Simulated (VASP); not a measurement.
The system is InAs.

```
In As
1.0
     0.00000    3.02400    3.02400
     3.02400    0.00000    3.02400
     3.02400    3.02400    0.00000
In As
1 1
Cartesian
  0.0000 0.0000 0.0000
  4.5360 4.5360 4.5360
```

Base run:

| Property | Result |
| --- | --- |
| Program | VASP 6.6.1 |
| Functional | PBEsol |
| Potentials or basis | VASP PAW PBE potentials, release 64 (In_d, As) |
| Cutoff | 500 eV |
| k mesh | 10 × 10 × 10 |
| Occupations | fermi-dirac, width 0.08 eV |
| Spin | no spin polarisation |

Its results: band gap on the k mesh zero (filled and empty bands touch); pressure 1.2 GPa.

The run is repeated on the same cell with these changes: functional from PBEsol to r2SCAN; cutoff from 500 eV to 550 eV. What comes out?

Band gap on the k mesh 0.25 eV; pressure 1.9 GPa.

Caveats: semilocal functionals underestimate gaps, and a narrow one can read as zero; the PAW data sets were made with another functional, which shifts forces and pressure a little; spin-orbit coupling is left out, which moves the levels of the heavy elements.

Wall time of the runs with 2 atoms in the input: PBEsol single point, 15 s; r2SCAN single point, 1.9 min. They ran on one MPI rank of Intel Xeon Platinum 8488C (Sapphire Rapids). Launch command: `mpirun -np 1 vasp_std > vasp.out`. Each time covers all that its run computed. The hosts were shared with other jobs, which can slow a run.
